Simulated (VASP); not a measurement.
# Ni3O4 (Amm2) in VASP: a series of runs, part 2 of 2

VASP 6.6.1. Earlier steps stand in the parts before.

## Step 3: Single point, PBEsol (atoms displaced along a vibrational mode)

INCAR reads:

```
SYSTEM = Ni3O4
PREC = Accurate
ENCUT = 520
EDIFF = 1E-7
ISMEAR = 0
SIGMA = 0.15
LREAL = .FALSE.
LASPH = .TRUE.
NELM = 100
ALGO = Normal
ISIF = 2
LWAVE = .FALSE.
LCHARG = .FALSE.
GGA = PS
NBANDS = 36
```

KPOINTS reads:

```
Automatic mesh
0
G
  8 8 14
  0 0 0
```

POSCAR reads:

```
Ni3O4
1.0
    2.9242323582     -3.9238236797      0.0000000000
    2.9242323582      3.9238236797      0.0000000000
    0.0000000000      0.0000000000      2.8472645958
Ni O
3 4
Direct
    0.4999198279      0.0000859287      0.5000000000
    0.0000859287      0.4999198279      0.5000000000
    0.0013684373      0.0013684373      0.0000000000
    0.7853241069      0.7853241069      0.5000000000
    0.2095463417      0.2095463417      0.5000000000
    0.2372085620      0.7628796674      0.0000000000
    0.7628796674      0.2372085620      0.0000000000
```

Potentials or basis: VASP PAW PBE potentials, release 64 (Ni, O).

Launch:

```
$ cat potpaw_PBE.64/Ni/POTCAR potpaw_PBE.64/O/POTCAR > POTCAR
$ mpirun -np 1 vasp_std > vasp.out
```

OUTCAR:

```text
SYSTEM = Ni3O4
   PREC = Accurate
   ENCUT = 520
   EDIFF = 1E-7
   ISMEAR = 0
   LREAL = .FALSE.
   LASPH = .TRUE.
   NELM = 100
   ISIF = 2
   GGA = PS

 ion  position               nearest neighbor table
   1  0.500  0.000  0.500-   4 1.97   5 1.98   6 2.04   6 2.04   7 2.04   7 2.04   3 2.83   3 2.83
                             3 2.84   3 2.84   2 2.92   2 2.92
   2  0.000  0.500  0.500-   4 1.97   5 1.98   7 2.04   7 2.04   6 2.04   6 2.04   3 2.83   3 2.83
                             3 2.84   3 2.84   1 2.92   1 2.92
   3  0.001  0.001  0.000-   6 1.86   7 1.86   5 1.87   5 1.87   4 1.90   4 1.90   1 2.83   2 2.83
                             1 2.83   2 2.83   2 2.84   2 2.84   1 2.84   1 2.84
   4  0.785  0.785  0.500-   3 1.90   3 1.90   1 1.97   2 1.97
   5  0.210  0.210  0.500-   3 1.87   3 1.87   1 1.98   2 1.98
   6  0.237  0.763  0.000-   3 1.86   1 2.04   1 2.04   2 2.04   2 2.04
   7  0.763  0.237  0.000-   3 1.86   2 2.04   2 2.04   1 2.04   1 2.04

  LATTYP: Found a base centered orthorhombic cell.
 ALAT       =     5.8484647164
 B/A-ratio  =     1.3418303332
 C/A-ratio  =     0.4868396637

  Lattice vectors:

 A1 = (   2.9242323582,  -3.9238236797,   0.0000000000)
 A2 = (   2.9242323582,   3.9238236797,   0.0000000000)
 A3 = (   0.0000000000,   0.0000000000,   2.8472645958)

Analysis of symmetry for initial positions (statically):
=====================================================================
 Subroutine PRICEL returns:
 Original cell was already a primitive cell.

 Routine SETGRP: Setting up the symmetry group for a
 base centered orthorhombic supercell.

 Subroutine GETGRP returns: Found  4 space group operations
 (whereof  4 operations were pure point group operations)
 out of a pool of  8 trial point group operations.

The static configuration has the point symmetry C_2v.

Analysis of symmetry for dynamics (positions and initial velocities):
[... 144 lines left out ...]
  Thomas-Fermi vector in A             =   2.642979
   LORBIT       =      0    0 simple, 1 ext, 2 COOP (PROOUT), +10 PAW based schemes
   GGA     = PS    functional components
   LHFCALC =     F    Hartree Fock is set to
   AEXX    =    0.0000 exact exchange contribution
   IVDW    =     0    specifies the selected vdW correction
   LEPSILON=     F    determine dielectric tensor
   LRPA    =     F    only Hartree local field effects (RPA)
 non-spin polarized calculation
 Gauss-broadening in eV      SIGMA  =   0.15
  energy-cutoff  :      520.00
  volume of cell :       65.34
 maximum number of plane-waves:      1781
   NGX = 19   NGY = 19   NGZ = 11

 number of electron      54.0000037 magnetization

 Free energy of the ion-electron system (eV)
  ---------------------------------------------------
  ext. energy  EPLUGINS =         0.00000000
  ---------------------------------------------------
  free energy    TOTEN  =       -44.25267529 eV

  energy without entropy =      -44.19960367  energy(sigma->0) =      -44.22613948

 E-fermi :   6.4457     XC(G=0): -12.2446

 val. band max:        6.4442462754   @ k =   0.3750  -0.0000   0.5000
 cond. band min:       6.4503882545   @ k =  -0.3750   0.3750   0.1429
 fundamental gap:      0.0061419791
 Fermi energy:         6.4456538740

 k-point     1 :       0.0000    0.0000    0.0000
  band No.  band energies     occupation
      1     -14.4793      2.00000
      2     -12.7324      2.00000
      3     -12.5638      2.00000
      4     -12.3880      2.00000
      5      -2.2097      2.00000
      6      -1.3355      2.00000
[... 925 lines left out ...]
     35      16.2716      0.00000
     36      17.5906      0.00000

 [... further k-points ...]

------------------------ aborting loop because EDIFF is reached ----------------------------------------

  FORCE on cell =-STRESS in cart. coord.  units (eV):
  Direction    XX          YY          ZZ          XY          YZ          ZX
  --------------------------------------------------------------------------------------
  -------------------------------------------------------------------------------------
  Total        0.0753997      0.1321910      0.1782923      0.0000000      0.0000000      0.0000000
  in kB        1.8488481      3.2414055      4.3718383      0.0000000      0.0000000      0.0000000
  external PRESSURE =       3.1540306 kB  Pullay stress =       0.0000000 kB

 VOLUME and BASIS-vectors are now :
 -----------------------------------------------------------------------------
  energy-cutoff  :      520.00
  volume of cell :       65.34
      direct lattice vectors                 reciprocal lattice vectors
     2.924232358 -3.923823680  0.000000000     0.170985045 -0.127426725  0.000000000
     2.924232358  3.923823680  0.000000000     0.170985045  0.127426725  0.000000000
     0.000000000  0.000000000  2.847264596     0.000000000  0.000000000  0.351214285

 POSITION                                       TOTAL-FORCE (eV/Angst)
 -----------------------------------------------------------------------------------
      1.46213     -1.96126      1.42363        -0.000794     -0.046679      0.000000
      1.46213      1.96126      1.42363        -0.000794      0.046679      0.000000
      0.00800      0.00000      0.00000        -0.580890      0.000000      0.000000
      4.59294      0.00000      1.42363         0.234635      0.000000      0.000000
      1.22552      0.00000      1.42363         0.358995      0.000000      0.000000
      2.92449      2.06264      0.00000        -0.005576     -0.056938      0.000000
      2.92449     -2.06264      0.00000        -0.005576      0.056938      0.000000
 -----------------------------------------------------------------------------------
    total drift:                               -0.000392      0.000000      0.000000

  FREE ENERGIE OF THE ION-ELECTRON SYSTEM (eV)
  ---------------------------------------------------
  free  energy   TOTEN  =       -44.2526752918 eV

  energy  without entropy=      -44.1996036748  energy(sigma->0) =      -44.22613948
```

OSZICAR:

```text
N       E                     dE             d eps       ncg     rms          rms(c)
[... 18 lines left out ...]
DAV:  19    -0.442530588160E+02    0.76047E-03   -0.47187E-04 18640   0.303E-01    0.285E-01
DAV:  20    -0.442528467999E+02    0.21202E-03   -0.25164E-04 18936   0.166E-01    0.185E-01
DAV:  21    -0.442527148314E+02    0.13197E-03   -0.15191E-04 19576   0.166E-01    0.838E-02
DAV:  22    -0.442526810682E+02    0.33763E-04   -0.60673E-05 20036   0.970E-02    0.301E-02
DAV:  23    -0.442526767223E+02    0.43458E-05   -0.99149E-06 18324   0.340E-02    0.142E-02
DAV:  24    -0.442526753941E+02    0.13282E-05   -0.38699E-06 17588   0.256E-02    0.317E-03
DAV:  25    -0.442526752799E+02    0.11419E-06   -0.79385E-07 15568   0.893E-03    0.612E-04
DAV:  26    -0.442526752918E+02   -0.11860E-07   -0.12564E-07  6904   0.507E-03
   1 F= -.44252675E+02 E0= -.44226139E+02  d E =-.530716E-01
```

stdout:

```text
POSCAR found type information on POSCAR NiO
 POSCAR found :  2 types and       7 ions
 scaLAPACK will be used
 -----------------------------------------------------------------------------
|                                                                             |
|                                                                             |
|     You enforced a specific xc type in the INCAR file but a different       |
|     I HOPE YOU KNOW WHAT YOU ARE DOING!                                     |
|                                                                             |
 -----------------------------------------------------------------------------

 LDA part: xc-table for (Slater+PW92), standard interpolation
 POSCAR, INCAR and KPOINTS ok, starting setup
 FFT: planning ... GRIDC
 FFT: planning ... GRID_SOFT
 FFT: planning ... GRID
 WAVECAR not read
 entering main loop
```

It took 3.9 min on 1 thread of Intel Xeon 6975P-C (Granite Rapids), shared host; peak memory 0.4 GiB.

What came out:

| Quantity | Value |
| --- | --- |
| Free energy | -44.2527 eV |
| Pressure | 0.3 GPa |
| Largest force | 0.581 eV/Å |
| Band gap on the k mesh | zero (bands 27 and 28 overlap by 0.33 eV) |

Forces in eV/Å, atoms in the order of the input:
```
Ni  -0.001 -0.047  0.000
Ni  -0.001  0.047  0.000
Ni  -0.581  0.000  0.000
O    0.235  0.000  0.000
O    0.359  0.000  0.000
O   -0.006 -0.057  0.000
O   -0.006  0.057  0.000
```

Stress tensor (GPa, compression positive):
```
0.18 0.00 0.00
0.00 0.32 0.00
0.00 0.00 0.44
```

Caveat: the cell differs from its parent crystal (atoms displaced along a vibrational mode); the PAW data sets were made with another functional, which shifts forces and pressure a little; the run has no spin polarisation; semilocal functionals often make such compounds metallic where correlation or magnetic order opens a gap, which also shifts bond lengths.
